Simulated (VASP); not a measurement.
# Cu (Cmcm) in VASP: notebook, part 2 of 2

VASP 6.6.1.

## 3. Single point, PBEsol (strain -0.0750 x Voigt [0, 0, 1, 0, 0, 0])

The input, INCAR:

```
SYSTEM = Cu
ALGO = Fast
EDIFF = 1E-6
ENCUT = 520
GGA = PS
ISIF = 2
ISMEAR = 0
LASPH = .TRUE.
LCHARG = .FALSE.
LREAL = .FALSE.
LWAVE = .FALSE.
NBANDS = 18
NELM = 80
PREC = Accurate
SIGMA = 0.15
```

The input, KPOINTS:

```
k-points
0
G
  26 26 24
  0 0 0
```

The input, POSCAR:

```
Cu
1.0
    1.2147975457     -3.9598457492      0.0000000000
    1.2147975457      3.9598457492      0.0000000000
    0.0000000000      0.0000000000      2.2826271776
Cu
2
Direct
    0.1338530444      0.8661469556      0.2500000000
    0.8661469556      0.1338530444      0.7500000000
```

Potentials or basis: VASP PAW PBE potentials, release 64 (Cu).

Started as:

```console
cat potpaw_PBE.64/Cu/POTCAR > POTCAR
mpirun -np 1 vasp_std > vasp.out
```

OUTCAR:

```text
SYSTEM = Cu
   EDIFF = 1E-6
   ENCUT = 520
   GGA = PS
   ISIF = 2
   ISMEAR = 0
   LASPH = .TRUE.
   LREAL = .FALSE.
   NELM = 80
   PREC = Accurate

 ion  position               nearest neighbor table
   1  0.134  0.866  0.250-   2 2.41   2 2.41   2 2.48   2 2.48   2 2.48   2 2.48
   2  0.866  0.134  0.750-   1 2.41   1 2.41   1 2.48   1 2.48   1 2.48   1 2.48

  LATTYP: Found a base centered orthorhombic cell.
 ALAT       =     2.4295950914
 B/A-ratio  =     3.2596754605
 C/A-ratio  =     0.9395092975

  Lattice vectors:

 A1 = (   1.2147975457,  -3.9598457492,   0.0000000000)
 A2 = (   1.2147975457,   3.9598457492,   0.0000000000)
 A3 = (   0.0000000000,   0.0000000000,   2.2826271776)

Analysis of symmetry for initial positions (statically):
=====================================================================
 Subroutine PRICEL returns:
 Original cell was already a primitive cell.

 Routine SETGRP: Setting up the symmetry group for a
 base centered orthorhombic supercell.

 Subroutine GETGRP returns: Found  8 space group operations
 (whereof  4 operations were pure point group operations)
 out of a pool of  8 trial point group operations.

The static configuration has the point symmetry C_2h.
 The point group associated with its full space group is D_2h.

Analysis of symmetry for dynamics (positions and initial velocities):
=====================================================================
 Subroutine PRICEL returns:
 Original cell was already a primitive cell.

 Routine SETGRP: Setting up the symmetry group for a
 base centered orthorhombic supercell.

 Subroutine GETGRP returns: Found  8 space group operations
 (whereof  4 operations were pure point group operations)
 out of a pool of  8 trial point group operations.

The dynamic configuration has the point symmetry C_2h.
 The point group associated with its full space group is D_2h.

 Subroutine INISYM returns: Found  8 space group operations
 (whereof  4 operations are pure point group operations),
 and found     1 'primitive' translations

----------------------------------------------------------------------------------------

                                     Primitive cell

  volume of cell :      21.9607

  direct lattice vectors                    reciprocal lattice vectors
     1.214797546 -3.959845749  0.000000000     0.411591217 -0.126267545  0.000000000
     1.214797546  3.959845749  0.000000000     0.411591217  0.126267545  0.000000000
     0.000000000  0.000000000  2.282627178     0.000000000  0.000000000  0.438091691

  length of vectors
     4.141993655  4.141993655  2.282627178     0.430523893  0.430523893  0.438091691

  position of ions in fractional coordinates (direct lattice)
     0.133853044  0.866146956  0.250000000
     0.866146956  0.133853044  0.750000000

  ion indices of the primitive-cell ions
   primitive index   ion index
                 1           1
                 2           2

----------------------------------------------------------------------------------------

 KPOINTS: k-points

Automatic generation of k-mesh.
 Grid dimensions read from file:
 generate k-points for:   26   26   24

 Generating k-lattice:

  Cartesian coordinates                     Fractional coordinates (reciprocal lattice)
     0.015830431 -0.004856444  0.000000000     0.038461538  0.000000000  0.000000000
     0.015830431  0.004856444  0.000000000     0.000000000  0.038461538  0.000000000
     0.000000000  0.000000000  0.018253820     0.000000000  0.000000000  0.041666667

  Length of vectors
     0.016558611  0.016558611  0.018253820

  Shift w.r.t. Gamma in fractional coordinates (k-lattice)
     0.000000000  0.000000000  0.000000000

 Subroutine IBZKPT returns following result:
 ===========================================

 Found   2379 irreducible k-points:

 Following reciprocal coordinates:
            Coordinates               Weight
  0.000000  0.000000  0.000000      1.000000
  0.038462  0.000000  0.000000      4.000000
  0.076923  0.000000  0.000000      4.000000
  0.115385  0.000000  0.000000      4.000000
  0.153846  0.000000  0.000000      4.000000
  0.192308  0.000000  0.000000      4.000000
[... 16 lines left out ...]
  0.346154  0.038462  0.000000      4.000000
  0.384615  0.038462  0.000000      4.000000
 [... further k-points ...]
   k-points           NKPTS =   2379   k-points in BZ     NKDIM =   2379   number of bands    NBANDS=     18
   number of dos      NEDOS =    301   number of ions     NIONS =      2
   total plane-waves  NPLWV =  18432
   dimension x,y,z NGX =    32 NGY =   32 NGZ =   18
   dimension x,y,z NGXF=    64 NGYF=   64 NGZF=   36
   ions per type =               2
   NGX,Y,Z   is equivalent  to a cutoff of  12.84, 12.84, 13.11 a.u.
   NGXF,Y,Z  is equivalent  to a cutoff of  25.69, 25.69, 26.22 a.u.
 SYSTEM =  Cu
   PREC   = accura    normal or accurate (medium, high low for compatibility)
   ISTART =      0    job   : 0-new  1-cont  2-samecut
   ICHARG =      2    charge: 1-file 2-atom 10-const
   ISPIN  =      1    spin polarized calculation?
   LNONCOLLINEAR =      F non collinear calculations
   LSORBIT =      F    spin-orbit coupling
   LASPH  =      T    aspherical Exc in radial PAW
   ENCUT  =  520.0 eV  38.22 Ry    6.18 a.u.   7.70  7.70  4.24*2*pi/ulx,y,z
   NELM   =     80;   NELMIN=  2; NELMDL= -5     # of ELM steps
   EDIFF  = 0.1E-05   stopping-criterion for ELM
   LREAL  =      F    real-space projection
   EDIFFG = 0.1E-04   stopping-criterion for IOM
   NSW    =      0    number of steps for IOM
   IBRION =     -1    ionic relax: 0-MD 1-quasi-New 2-CG
   NFREE  =      0    steps in history (QN), initial steepest desc. (CG)
   ISIF   =      2    stress and relaxation
   ISYM   =      2    0-nonsym 1-usesym 2-fastsym
   POTIM  = 0.5000    time-step for ionic-motion
   TEBEG  =    0.0;   TEEND  =   0.0 temperature during run
   PSTRESS=    0.0 pullay stress
   NELECT =      22.0000    total number of electrons
   NUPDOWN=      -1.0000    fix difference up-down
   EMIN   =  10.00;   EMAX   =-10.00  energy-range for DOS
   EFERMI =   0.00;   METHOD = LEGACY
   ISMEAR =     0;   SIGMA  =   0.15  broadening in eV -4-tet -1-fermi 0-gaus
   EFERMI_NEDOS =   21; number of points for ismear=-14 and -15
   IALGO  =     68    algorithm
   IMIX   =      4    mixing-type and parameters
     AMIX     =   0.40;   BMIX     =  1.00
     AMIX_MAG =   1.60;   BMIX_MAG =  1.00
  volume/ion in A,a.u.               =      10.98        74.10
  Fermi-wavevector in a.u.,A,eV,Ry     =   1.638073  3.095510 36.508298  2.683284
  Thomas-Fermi vector in A             =   2.729107
   LORBIT       =      0    0 simple, 1 ext, 2 COOP (PROOUT), +10 PAW based schemes
   GGA     = PS    functional components
   LHFCALC =     F    Hartree Fock is set to
   AEXX    =    0.0000 exact exchange contribution
   IVDW    =     0    specifies the selected vdW correction
   LEPSILON=     F    determine dielectric tensor
   LRPA    =     F    only Hartree local field effects (RPA)
 non-spin polarized calculation
 RMM-DIIS sequential band-by-band and
 Gauss-broadening in eV      SIGMA  =   0.15
  energy-cutoff  :      520.00
  volume of cell :       21.96
 maximum number of plane-waves:       612
   NGX = 15   NGY = 15   NGZ =  9

 number of electron      22.0000003 magnetization

 Free energy of the ion-electron system (eV)
  ---------------------------------------------------
  ext. energy  EPLUGINS =         0.00000000
  ---------------------------------------------------
  free energy    TOTEN  =        -8.13099252 eV

  energy without entropy =       -8.12514473  energy(sigma->0) =       -8.12806862

 E-fermi :   8.3437     XC(G=0): -13.2961

 val. band max:        8.3428710938   @ k =  -0.3077   0.2692   0.2500
 cond. band min:       8.3438692952   @ k =  -0.3077   0.3077   0.5000
 fundamental gap:      0.0009982014
 Fermi energy:         8.3436619656

 k-point     1 :       0.0000    0.0000    0.0000
  band No.  band energies     occupation
      1      -1.6269      2.00000
      2       2.7071      2.00000
      3       3.7030      2.00000
      4       4.1694      2.00000
      5       5.0181      2.00000
      6       5.3895      2.00000
[... 10 lines left out ...]
     17      29.4277      0.00000
     18      29.7587      0.00000
[... 466 lines left out ...]
      2       3.2260      2.00000
      3       3.8974      2.00000
      4       4.5299      2.00000
      5       4.7206      2.00000
      6       5.5984      2.00000
[... 10 lines left out ...]
     17      32.8297      0.00000
     18      33.4132      0.00000

 [... further k-points ...]

------------------------ aborting loop because EDIFF is reached ----------------------------------------

  FORCE on cell =-STRESS in cart. coord.  units (eV):
  Direction    XX          YY          ZZ          XY          YZ          ZX
  --------------------------------------------------------------------------------------
  -------------------------------------------------------------------------------------
  Total        0.5680423      1.7272825      4.7348440      0.0000000      0.0000000      0.0000000
  in kB       41.4423255    126.0163221    345.4372013      0.0000000      0.0000000      0.0000000
  external PRESSURE =     170.9652829 kB  Pullay stress =       0.0000000 kB

 VOLUME and BASIS-vectors are now :
 -----------------------------------------------------------------------------
  energy-cutoff  :      520.00
  volume of cell :       21.96
      direct lattice vectors                 reciprocal lattice vectors
     1.214797546 -3.959845749  0.000000000     0.411591217 -0.126267545  0.000000000
     1.214797546  3.959845749  0.000000000     0.411591217  0.126267545  0.000000000
     0.000000000  0.000000000  2.282627178     0.000000000  0.000000000  0.438091691

 POSITION                                       TOTAL-FORCE (eV/Angst)
 -----------------------------------------------------------------------------------
      1.21480      2.89977      0.57066         0.000000      0.082579     -0.000000
      1.21480     -2.89977      1.71197         0.000000     -0.082579      0.000000
 -----------------------------------------------------------------------------------
    total drift:                                0.000000      0.000000      0.000000

  FREE ENERGIE OF THE ION-ELECTRON SYSTEM (eV)
  ---------------------------------------------------
  free  energy   TOTEN  =        -8.1309925183 eV

  energy  without entropy=       -8.1251447305  energy(sigma->0) =       -8.12806862
```

OSZICAR:

```text
N       E                     dE             d eps       ncg     rms          rms(c)
DAV:   1     0.119488379055E+03    0.11949E+03   -0.10464E+04 93408   0.222E+03
DAV:   2    -0.404486120335E+01   -0.12353E+03   -0.11715E+03 85846   0.290E+02
DAV:   3    -0.101803111086E+02   -0.61354E+01   -0.59245E+01 96074   0.868E+01
DAV:   4    -0.102444180650E+02   -0.64107E-01   -0.64064E-01101102   0.952E+00
DAV:   5    -0.102452754062E+02   -0.85734E-03   -0.85731E-03105404   0.968E-01    0.118E+01
RMM:   6    -0.879485828470E+01    0.14504E+01   -0.10858E+01100092   0.587E+01    0.588E+00
RMM:   7    -0.816184249148E+01    0.63302E+00   -0.17686E+00 99423   0.246E+01    0.154E+00
RMM:   8    -0.813263787431E+01    0.29205E-01   -0.72533E-02104980   0.252E+00    0.272E-01
RMM:   9    -0.813091624833E+01    0.17216E-02   -0.14492E-02104254   0.221E+00    0.105E-01
RMM:  10    -0.813100839283E+01   -0.92145E-04   -0.33424E-03112205   0.589E-01    0.593E-02
RMM:  11    -0.813098593008E+01    0.22463E-04   -0.37319E-04114877   0.214E-01    0.165E-02
RMM:  12    -0.813099219289E+01   -0.62628E-05   -0.10377E-04115225   0.120E-01    0.267E-03
RMM:  13    -0.813099295464E+01   -0.76175E-06   -0.16516E-05108612   0.496E-02    0.677E-03
RMM:  14    -0.813099251831E+01    0.43633E-06   -0.54102E-06 85082   0.311E-02
   1 F= -.81309925E+01 E0= -.81280686E+01  d E =-.584779E-02
```

stdout:

```text
POSCAR found type information on POSCAR Cu
 POSCAR found :  1 types and       2 ions
 scaLAPACK will be used
 -----------------------------------------------------------------------------
|                                                                             |
|                                                                             |
|     You enforced a specific xc type in the INCAR file but a different       |
|     I HOPE YOU KNOW WHAT YOU ARE DOING!                                     |
|                                                                             |
 -----------------------------------------------------------------------------

 LDA part: xc-table for (Slater+PW92), standard interpolation
 POSCAR, INCAR and KPOINTS ok, starting setup
 FFT: planning ... GRIDC
 FFT: planning ... GRID_SOFT
 FFT: planning ... GRID
 WAVECAR not read
 entering main loop
WARNING in EDDRMM: call to ZHEGV failed, returncode =   8  4     17
WARNING in EDDRMM: call to ZHEGV failed, returncode =   6  3     15
WARNING in EDDRMM: call to ZHEGV failed, returncode =   6  3     15
WARNING in EDDRMM: call to ZHEGV failed, returncode =   6  3     15
WARNING in EDDRMM: call to ZHEGV failed, returncode =   8  4     18
WARNING in EDDRMM: call to ZHEGV failed, returncode =   8  4     18
WARNING in EDDRMM: call to ZHEGV failed, returncode =   8  4     17
WARNING in EDDRMM: call to ZHEGV failed, returncode =   6  3     15
WARNING in EDDRMM: call to ZHEGV failed, returncode =   6  3     17
WARNING in EDDRMM: call to ZHEGV failed, returncode =   8  4     17
WARNING in EDDRMM: call to ZHEGV failed, returncode =   6  3     17
```

Run time: 10 min. Hardware: 1 thread of Intel Xeon 8481C, shared host; peak memory 0.82 GiB.

Results:

| Property | Result |
| --- | --- |
| Free energy | -8.1310 eV |
| Pressure | 17.1 GPa |
| Largest force | 0.083 eV/Å |
| Band gap on the k mesh | zero (bands 11 and 12 overlap by 6.02 eV) |

Forces in eV/Å, atoms in the order of the input:
```
Cu   0.000  0.083  0.000
Cu   0.000 -0.083  0.000
```

Levels at points of the mesh, in eV from the Fermi level:
| k point | band 9 | band 10 | band 11 | band 12 | band 13 | band 14 |
| --- | --- | --- | --- | --- | --- | --- |
| (0.00, 0.00, 0.00) | -1.86 | -1.73 | -1.49 | -0.69 | 4.72 | 17.88 |
| (0.50, 0.00, 0.00) | -2.11 | -1.69 | -0.73 | 1.02 | 2.03 | 6.76 |
| (0.50, 0.50, 0.00) | -2.26 | -1.94 | -1.64 | -1.64 | 13.29 | 14.95 |
| (0.00, 0.00, 0.50) | -1.91 | -1.91 | 0.57 | 0.57 | 8.94 | 8.94 |
| (0.50, 0.00, 0.50) | -1.22 | -1.22 | 4.09 | 4.09 | 8.17 | 8.17 |
| (0.50, 0.50, 0.50) | -1.53 | -1.53 | -0.76 | -0.76 | 4.85 | 4.85 |

Caveat: the cell differs from its parent crystal (strain -0.0750 x Voigt [0, 0, 1, 0, 0, 0]); the stress differs along the axes, from 4 to 35 GPa; the PAW data sets were made with another functional, which shifts forces and pressure a little.
